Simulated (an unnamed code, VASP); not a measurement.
**Two plane-wave programs on In2O3**

POSCAR

```
In2O3
1.0
    2.7538210395      1.5899193184      4.7087099649
   -2.7538210395      1.5899193184      4.7087099649
    0.0000000000     -3.1798386370      4.7087099648
In O
4 6
Direct
    0.8589129546      0.8589129546      0.8589129546
    0.3589129546      0.3589129546      0.3589129546
    0.1410870454      0.1410870454      0.1410870454
    0.6410870454      0.6410870454      0.6410870454
    0.4541760042      0.0458239958      0.7500000000
    0.0458239958      0.7500000000      0.4541760042
    0.5458239958      0.9541760042      0.2500000000
    0.2500000000      0.5458239958      0.9541760042
    0.9541760042      0.2500000000      0.5458239958
    0.7500000000      0.4541760042      0.0458239958
```

File INCAR.step1:

```
SYSTEM = In2O3
PREC = Accurate ; ENCUT = 520
ISMEAR = 0 ; SIGMA = 0.01
LREAL = .False. ; LASPH = .True.
NELM = 60 ; NBANDS = 55
GGA = PE ; ALGO = Normal
EDIFF = 1E-4 ; LWAVE = .True.
LCHARG = .False.
```

Contents of INCAR.step2:

```
SYSTEM = In2O3
PREC = Accurate ; ENCUT = 520
EDIFF = 1E-6 ; ISMEAR = 0
SIGMA = 0.01 ; LREAL = .False.
LASPH = .True. ; NELM = 60
ALGO = Normal ; ISIF = 2
LWAVE = .False. ; LCHARG = .False.
METAGGA = R2SCAN ; LMIXTAU = .True.
NBANDS = 55 ; ISTART = 1
```

File KPOINTS:

```
regular mesh
0
Gamma
  6 6 6
  0 0 0
```

Input for the unnamed code:

```yaml
crystal:
  lattice:
    - [2.7538210395, 1.5899193184, 4.7087099649]
    - [-2.7538210395, 1.5899193184, 4.7087099649]
    - [0.0, -3.179838637, 4.7087099648]
  atoms:
    - { symbol: In, position: [0.8589129546, 0.8589129546, 0.8589129546] }
    - { symbol: In, position: [0.3589129546, 0.3589129546, 0.3589129546] }
    - { symbol: In, position: [0.1410870454, 0.1410870454, 0.1410870454] }
    - { symbol: In, position: [0.6410870454, 0.6410870454, 0.6410870454] }
    - { symbol: O, position: [0.4541760042, 0.0458239958, 0.75] }
    - { symbol: O, position: [0.0458239958, 0.75, 0.4541760042] }
    - { symbol: O, position: [0.5458239958, 0.9541760042, 0.25] }
    - { symbol: O, position: [0.25, 0.5458239958, 0.9541760042] }
    - { symbol: O, position: [0.9541760042, 0.25, 0.5458239958] }
    - { symbol: O, position: [0.75, 0.4541760042, 0.0458239958] }
kpoints:
  mp_grid: { grid: [6, 6, 6] }
  band_path:
    path:
      - [0.0, 0.0, 0.0]
      - [0.5, 0.5, 0.5]
      - [0.7618181098, 0.2381818902, 0.5]
      - [0.5, -0.2381818902, 0.2381818902]
      - [0.5, 0.0, 0.0]
      - [0.3690909451, -0.3690909451, 0.0]
      - [0.6309090549, 0.0, 0.3690909451]
      - [0.5, 0.0, 0.5]
      - [0.0, 0.0, 0.302083]
    npoints: 1
hamiltonian:
  xc: r2scan
scf:
  occupations: { method: fixed }
  n_extra_bands: 6
output:
  forces: true
  stress: true
  eigenvalues: true
```

Change from the starting cell: uniaxial_z strain -3.0%.

Alike in both runs: task single point; functional r2SCAN; k mesh 6 × 6 × 6; no spin polarisation.

|  | VASP | unnamed code |
| --- | --- | --- |
| version | VASP 6.6.1 | unnamed code |
| potentials or method | VASP PAW PBE potentials, release 64 (In_d, O) | plane waves, PAW |
| plane-wave cutoff (eV) | 520 | 500 |
| occupations | gaussian, width 0.01 eV | fixed |
| valence electrons in the cell | 88 | 88 |

|  | VASP | unnamed code | unnamed code less VASP |
| --- | --- | --- | --- |
| gap on the k mesh at the Fermi level (eV) | 1.94 | 1.93 | -0.010 |
| pressure (GPa) | 6.1 | 4.9 | -1.17 |
| traceless stress, the component that is largest in VASP (GPa) | 1.95 | 2.07 | +0.118 |
| rms of the force components (eV/Å) | 0.011 | 0.000 | -0.0106 |

VASP's potentials were made for PBE, not for r2SCAN. Atom by atom the forces differ by 0.011 eV/Å (rms over components).

How long it took:

|  | unnamed code | VASP |
| --- | --- | --- |
| wall time | 12 s | not given |
| run on | 2 threads | 1 core |
| processor | AMD EPYC 7R13 (Zen 3) | Intel Xeon 6975P-C (Granite Rapids) |
| launch command | `dft run input.yaml --threads 2 --pin off --max-ram 29491MiB --backend cpu --events-out ev --progress --plain --runs-dir out` | `mpirun -np 1 vasp_std > vasp.out` |

Each run was timed once on a host shared with other jobs, which can slow it. A run may also have computed things that aren't shown. The unnamed code was a development build.
